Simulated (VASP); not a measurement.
Input of a VASP 6.6.1 run:

The input INCAR:

```
SYSTEM = HBr
ALGO     = Normal         ! electronic algorithm
EDIFF    = 1E-7           ! SCF threshold, eV
ENCUT    = 520            ! plane-wave cutoff, eV
GGA      = PS             ! functional
ISIF     = 2              ! what is computed and relaxed
ISMEAR   = 0              ! smearing method
LASPH    = .True.         ! aspherical terms in the spheres
LCHARG   = .True.         ! write CHGCAR
LELF     = .True.         ! ELF
LREAL    = .False.        ! projectors in reciprocal space
LVHAR    = .True.       
LWAVE    = .False.        ! write WAVECAR
NBANDS   = 16             ! bands
NELM     = 80             ! most SCF steps
PREC     = Accurate       ! precision mode
SIGMA    = 0.02           ! smearing width, eV
```

File KPOINTS:

```
k-points
0
Gamma
  6 6 8
  0 0 0
```

The input POSCAR:

```
HBr
1.0
    5.5276015246      0.0000000000      0.0000000000
    0.0000000000      5.5276015246      0.0000000000
    0.0000000000      0.0000000000      3.3122220571
H Br
2 2
Direct
    0.0000000000      0.0000000000      0.0000000000
    0.5000000000      0.5000000000      0.5000000000
    0.0000000000      0.0000000000      0.5000000000
    0.5000000000      0.5000000000      0.0000000000
```

Potentials or basis: VASP PAW PBE potentials, release 64 (H, Br).

Command:

```bash
$ cat potpaw_PBE.64/H/POTCAR potpaw_PBE.64/Br/POTCAR > POTCAR
$ mpirun -np 1 vasp_std > vasp.out
```

Problem. Predict the band gap on the k mesh.

Solution. 1.55 eV.

Problem. Estimate the pressure.

Solution. 0.6 GPa.

Stress tensor (GPa, compression positive):
```
-0.07  0.00  0.00
 0.00 -0.07  0.00
 0.00  0.00  2.05
```

Caveat: the cell differs from its parent crystal (biaxial strain in the a-b plane: +1.5 %); the PAW data sets were made with another functional, which shifts forces and pressure a little. A k mesh can miss the band edges.

The PBEsol single point behind this (4 atoms in its input) needed 31 s of wall time on one MPI rank of Intel Xeon 6975P-C (Granite Rapids). The host was shared, so the time is rough.
